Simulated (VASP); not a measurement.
Set up this calculation in VASP 6.6.1, as the native input.

- Task: single point
- Functional: PBE
- Potentials or basis: VASP PAW PBE potentials, release 64 (Si, C)
- Cutoff: 600 eV
- k mesh: 4 × 4 × 4
- Occupations: gaussian, width 0.2 eV
- Spin: no spin polarisation
- Dipole correction: no
- Further INCAR settings: ALGO = Normal; EDIFF = 1e-06; NBANDS = 23

The structure of Si3C4 lies in POSCAR:

```
Si3C4
1.0
   -2.5532906713      2.5532906713      2.5532906713
    2.5532906713     -2.5532906713      2.5532906713
    2.5532906713      2.5532906713     -2.5532906713
Si C
3 4
Direct
    0.0000000000      0.5000000000      0.5000000000
    0.5000000000      0.0000000000      0.5000000000
    0.5000000000      0.5000000000      0.0000000000
    0.5000000000      0.5000000000      0.5000000000
    0.0000000000      0.0000000000      0.5000000000
    0.0000000000      0.5000000000      0.0000000000
    0.5000000000      0.0000000000      0.0000000000
```

The cell was generated, and may not be a known phase.

The input as run:

INCAR

```
SYSTEM = Si3C4
PREC = Accurate
ENCUT = 600
EDIFF = 1E-6
ISMEAR = 0
SIGMA = 0.2
LREAL = .False.
LASPH = .True.
NELM = 120
ALGO = Normal
ISIF = 2
LWAVE = .False.
LCHARG = .False.
GGA = PE
NBANDS = 23
GGA_COMPAT = .False.
```

KPOINTS

```
Automatic mesh
0
Gamma
  4 4 4
  0 0 0
```

Potentials or basis: VASP PAW PBE potentials, release 64 (Si, C).

Command:

```sh
$ cat potpaw_PBE.64/Si/POTCAR potpaw_PBE.64/C/POTCAR > POTCAR
$ mpirun -np 1 vasp_std > vasp.out
```

Results of the run:

| Item | Value |
| --- | --- |
| Pressure | 0.0 GPa |
| Band gap on the k mesh | zero (bands 14 and 15 overlap by 3.24 eV) |

Caveat: the k points lie up to 0.44 Å⁻¹ apart, too coarse for converged energies and pressures of a metal.

Wall time 16 s on 1 thread of Intel Xeon 8481C (shared host), peak memory 0.2 GiB.
